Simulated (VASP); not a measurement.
# Ce (Im-3m) in VASP: single point with PBE

Aim: the single point of Ce with PBE.

Everything below comes from runs of VASP 6.6.1. Logs are shortened: lines on timing, memory, paths and dates and some standing lists are left out, and cuts for length are marked.

### Step 1. The cell of the first run

It takes space group Im-3m (No. 229, cubic). Conventional cell: a = 3.784 Å, b = 3.784 Å, c = 3.784 Å, α = 90.00°, β = 90.00°, γ = 90.00°. Ce (site symmetry m-3m) has 14 Ce at 3.28 to 3.78 Å within 4.3 Å.

This isn't the form of Ce at room conditions, which is fcc.

### Step 2. Single point, PBE, collinear spin, ferromagnetic start (27.09 Å³/atom)

The input, INCAR:

```
PREC = Accurate ; ENCUT = 500
EDIFF = 1E-6 ; ISMEAR = 0
SIGMA = 0.05 ; LREAL = F
LASPH = T ; NELM = 200
ALGO = Normal ; ISIF = 2
LWAVE = F ; LCHARG = F
ISPIN = 2 ; MAGMOM = 0.23
LORBIT = 11 ; LMAXMIX = 6
GGA = PE ; NBANDS = 16
GGA_COMPAT = F
```

The input, KPOINTS:

```
regular mesh
0
Gamma
  8 8 8
```

The input, POSCAR:

```
Ce
1.0
   -1.8919155026      1.8919155026      1.8919155026
    1.8919155026     -1.8919155026      1.8919155026
    1.8919155026      1.8919155026     -1.8919155026
Ce
1
Direct
    0.0000000000      0.0000000000      0.0000000000
```

Potentials or basis: VASP PAW PBE potentials, release 64 (Ce).

Started as:

```console
> cat potpaw_PBE.64/Ce/POTCAR > POTCAR
> mpirun -np 1 vasp_std > vasp.out
```

OUTCAR:

```text
PREC = Accurate
   ENCUT = 500
   EDIFF = 1E-6
   ISMEAR = 0
   LREAL = F
   LASPH = T
   NELM = 200
   ISIF = 2
   ISPIN = 2
   LORBIT = 11
   GGA = PE

 ion  position               nearest neighbor table
   1  0.000  0.000  0.000-

  LATTYP: Found a body centered cubic cell.
 ALAT       =     3.7838310052

  Lattice vectors:

 A1 = (  -1.8919155026,   1.8919155026,   1.8919155026)
 A2 = (   1.8919155026,  -1.8919155026,   1.8919155026)
 A3 = (   1.8919155026,   1.8919155026,  -1.8919155026)

Analysis of symmetry for initial positions (statically):
=====================================================================
 Subroutine PRICEL returns:
 Original cell was already a primitive cell.

 Routine SETGRP: Setting up the symmetry group for a
 body centered cubic supercell.

 Subroutine GETGRP returns: Found 48 space group operations
 (whereof 48 operations were pure point group operations)
 out of a pool of 48 trial point group operations.

The static configuration has the point symmetry O_h .

Analysis of symmetry for dynamics (positions and initial velocities):
=====================================================================
 Subroutine PRICEL returns:
 Original cell was already a primitive cell.

 Routine SETGRP: Setting up the symmetry group for a
 body centered cubic supercell.

 Subroutine GETGRP returns: Found 48 space group operations
 (whereof 48 operations were pure point group operations)
 out of a pool of 48 trial point group operations.

The dynamic configuration has the point symmetry O_h .

Analysis of structural, dynamic, and magnetic symmetry:
=====================================================================
 Subroutine PRICEL returns:
 Original cell was already a primitive cell.

 Routine SETGRP: Setting up the symmetry group for a
 body centered cubic supercell.

 Subroutine GETGRP returns: Found 48 space group operations
 (whereof 48 operations were pure point group operations)
 out of a pool of 48 trial point group operations.

The overall configuration has the point symmetry O_h .

 Subroutine INISYM returns: Found 48 space group operations
 (whereof 48 operations are pure point group operations),
 and found     1 'primitive' translations

----------------------------------------------------------------------------------------

                                     Primitive cell

  volume of cell :      27.0873

  direct lattice vectors                    reciprocal lattice vectors
    -1.891915503  1.891915503  1.891915503     0.000000000  0.264282416  0.264282416
     1.891915503 -1.891915503  1.891915503     0.264282416  0.000000000  0.264282416
     1.891915503  1.891915503 -1.891915503     0.264282416  0.264282416  0.000000000

  length of vectors
     3.276893774  3.276893774  3.276893774     0.373751777  0.373751777  0.373751777

  position of ions in fractional coordinates (direct lattice)
     0.000000000  0.000000000  0.000000000

  ion indices of the primitive-cell ions
   primitive index   ion index
                 1           1

----------------------------------------------------------------------------------------

 KPOINTS: regular mesh

Automatic generation of k-mesh.
 Grid dimensions read from file:
 generate k-points for:    8    8    8

 Generating k-lattice:

  Cartesian coordinates                     Fractional coordinates (reciprocal lattice)
     0.000000000  0.033035302  0.033035302     0.125000000  0.000000000  0.000000000
     0.033035302  0.000000000  0.033035302     0.000000000  0.125000000  0.000000000
     0.033035302  0.033035302  0.000000000     0.000000000  0.000000000  0.125000000

  Length of vectors
     0.046718972  0.046718972  0.046718972

  Shift w.r.t. Gamma in fractional coordinates (k-lattice)
     0.000000000  0.000000000  0.000000000

 Subroutine IBZKPT returns following result:
 ===========================================

 Found     29 irreducible k-points:

 Following reciprocal coordinates:
            Coordinates               Weight
  0.000000  0.000000  0.000000      1.000000
  0.125000  0.000000  0.000000     12.000000
  0.250000  0.000000  0.000000     12.000000
  0.375000  0.000000  0.000000     12.000000
  0.500000  0.000000  0.000000      6.000000
  0.125000  0.125000  0.000000     24.000000
[... 16 lines left out ...]
 -0.250000  0.250000  0.250000      6.000000
 -0.375000  0.375000  0.250000     24.000000
 [... further k-points ...]
   k-points           NKPTS =     29   k-points in BZ     NKDIM =     29   number of bands    NBANDS=     16
   number of dos      NEDOS =    301   number of ions     NIONS =      1
   total plane-waves  NPLWV =  13824
   dimension x,y,z NGX =    24 NGY =   24 NGZ =   24
   dimension x,y,z NGXF=    48 NGYF=   48 NGZF=   48
   ions per type =               1
   NGX,Y,Z   is equivalent  to a cutoff of  12.18, 12.18, 12.18 a.u.
   NGXF,Y,Z  is equivalent  to a cutoff of  24.35, 24.35, 24.35 a.u.
 SYSTEM =  unknown system
   PREC   = accura    normal or accurate (medium, high low for compatibility)
   ISTART =      0    job   : 0-new  1-cont  2-samecut
   ICHARG =      2    charge: 1-file 2-atom 10-const
   ISPIN  =      2    spin polarized calculation?
   LNONCOLLINEAR =      F non collinear calculations
   LSORBIT =      F    spin-orbit coupling
   LASPH  =      T    aspherical Exc in radial PAW
   ENCUT  =  500.0 eV  36.75 Ry    6.06 a.u.   5.97  5.97  5.97*2*pi/ulx,y,z
   NELM   =    200;   NELMIN=  2; NELMDL= -5     # of ELM steps
   EDIFF  = 0.1E-05   stopping-criterion for ELM
   LREAL  =      F    real-space projection
   EDIFFG = 0.1E-04   stopping-criterion for IOM
   NSW    =      0    number of steps for IOM
   IBRION =     -1    ionic relax: 0-MD 1-quasi-New 2-CG
   NFREE  =      0    steps in history (QN), initial steepest desc. (CG)
   ISIF   =      2    stress and relaxation
   ISYM   =      2    0-nonsym 1-usesym 2-fastsym
   POTIM  = 0.5000    time-step for ionic-motion
   TEBEG  =    0.0;   TEEND  =   0.0 temperature during run
   PSTRESS=    0.0 pullay stress
   NELECT =      12.0000    total number of electrons
   NUPDOWN=      -1.0000    fix difference up-down
   EMIN   =  10.00;   EMAX   =-10.00  energy-range for DOS
   EFERMI =   0.00;   METHOD = LEGACY
   ISMEAR =     0;   SIGMA  =   0.05  broadening in eV -4-tet -1-fermi 0-gaus
   EFERMI_NEDOS =   21; number of points for ismear=-14 and -15
   IALGO  =     38    algorithm
   IMIX   =      4    mixing-type and parameters
     AMIX     =   0.40;   BMIX     =  1.00
     AMIX_MAG =   1.60;   BMIX_MAG =  1.00
  volume/ion in A,a.u.               =      27.09       182.79
  Fermi-wavevector in a.u.,A,eV,Ry     =   1.247997  2.358372 21.191024  1.557496
  Thomas-Fermi vector in A             =   2.382104
   LORBIT       =     11    0 simple, 1 ext, 2 COOP (PROOUT), +10 PAW based schemes
   GGA     = PE    functional components
   LHFCALC =     F    Hartree Fock is set to
   AEXX    =    0.0000 exact exchange contribution
   IVDW    =     0    specifies the selected vdW correction
   LEPSILON=     F    determine dielectric tensor
   LRPA    =     F    only Hartree local field effects (RPA)
 spin polarized calculation
 Gauss-broadening in eV      SIGMA  =   0.05
  energy-cutoff  :      500.00
  volume of cell :       27.09
 maximum number of plane-waves:       703
   NGX = 11   NGY = 11   NGZ = 11

 number of electron      12.0000000 magnetization       0.0444829

 Free energy of the ion-electron system (eV)
  ---------------------------------------------------
  ext. energy  EPLUGINS =         0.00000000
  ---------------------------------------------------
  free energy    TOTEN  =        -5.70961834 eV

  energy without entropy =       -5.70420070  energy(sigma->0) =       -5.70690952

 E-fermi :   8.9966     XC(G=0): -11.1792

 val. band max:        8.9945548583   @ k =  -0.3750   0.3750   0.1250
 cond. band min:       9.0016215871   @ k =   0.1250   0.1250   0.0000
 fundamental gap:      0.0070667288
 Fermi energy:         8.9965834517

 spin component 1

 k-point     1 :       0.0000    0.0000    0.0000
  band No.  band energies     occupation
      1     -25.6679      1.00000
      2      -6.9133      1.00000
      3      -6.9133      1.00000
      4      -6.9133      1.00000
      5       6.1957      1.00000
      6       9.0769      0.01156
[... 8 lines left out ...]
     15      10.8694      0.00000
     16      13.8161      0.00000
[... 419 lines left out ...]
 k-point    24 :      -0.3750    0.3750    0.2500
  band No.  band energies     occupation
      1     -25.0532      1.00000
      2      -8.9055      1.00000
      3      -8.1140      1.00000
      4      -7.9074      1.00000
      5       7.5043      1.00000
      6       8.7083      1.00000
[... 8 lines left out ...]
     15      12.9824      0.00000
     16      15.9580      0.00000

 [... further k-points ...]

 spin component 2

 k-point     1 :       0.0000    0.0000    0.0000
  band No.  band energies     occupation
      1     -25.6503      1.00000
      2      -6.8975      1.00000
      3      -6.8975      1.00000
      4      -6.8975      1.00000
      5       6.2116      1.00000
      6       9.1037      0.00123
[... 8 lines left out ...]
     15      10.8872      0.00000
     16      13.8238      0.00000
[... 419 lines left out ...]
 k-point    24 :      -0.3750    0.3750    0.2500
  band No.  band energies     occupation
      1     -25.0356      1.00000
      2      -8.8897      1.00000
      3      -8.0979      1.00000
      4      -7.8915      1.00000
      5       7.5181      1.00000
      6       8.7219      1.00000
[... 8 lines left out ...]
     15      12.9997      0.00000
     16      15.9752      0.00000

 [... further k-points ...]

------------------------ aborting loop because EDIFF is reached ----------------------------------------

  FORCE on cell =-STRESS in cart. coord.  units (eV):
  Direction    XX          YY          ZZ          XY          YZ          ZX
  --------------------------------------------------------------------------------------
  -------------------------------------------------------------------------------------
  Total       -0.0481403     -0.0481403     -0.0481403      0.0000000     -0.0000000      0.0000000
  in kB       -2.8474363     -2.8474363     -2.8474363      0.0000000     -0.0000000      0.0000000
  external PRESSURE =      -2.8474363 kB  Pullay stress =       0.0000000 kB

 VOLUME and BASIS-vectors are now :
 -----------------------------------------------------------------------------
  energy-cutoff  :      500.00
  volume of cell :       27.09
      direct lattice vectors                 reciprocal lattice vectors
    -1.891915503  1.891915503  1.891915503     0.000000000  0.264282416  0.264282416
     1.891915503 -1.891915503  1.891915503     0.264282416  0.000000000  0.264282416
     1.891915503  1.891915503 -1.891915503     0.264282416  0.264282416  0.000000000

 POSITION                                       TOTAL-FORCE (eV/Angst)
 -----------------------------------------------------------------------------------
      0.00000      0.00000      0.00000        -0.000000      0.000000     -0.000000
 -----------------------------------------------------------------------------------
    total drift:                                0.000000      0.000000      0.000000

  FREE ENERGIE OF THE ION-ELECTRON SYSTEM (eV)
  ---------------------------------------------------
  free  energy   TOTEN  =        -5.7096183446 eV

  energy  without entropy=       -5.7042006990  energy(sigma->0) =       -5.70690952

 total charge

# of ion       s       p       d       f       tot
--------------------------------------------------
    1        2.081   5.566   1.279   0.971   9.897

 magnetization (x)

# of ion       s       p       d       f       tot
--------------------------------------------------
    1        0.000   0.000   0.007   0.030   0.038
```

Wall time 20 s (1 thread of Intel Xeon 8481C, shared host); peak memory 0.16 GiB.

What came out:

```
Free energy                                           : -5.7096 eV
Pressure                                              : -0.3 GPa
Net moment                                            : 0.04 μB per cell
Site moments                                          : Ce +0.04 μB
Valence electrons inside the program's atomic spheres : Ce 9.90
```

Caveat: the magnetic or orbital state may not be the lowest; spin-orbit coupling is left out, which moves the levels of the heavy elements; semilocal functionals describe open f shells poorly, which spoils levels, moments and volumes. The state reached can hang on the start; a lower one may exist.
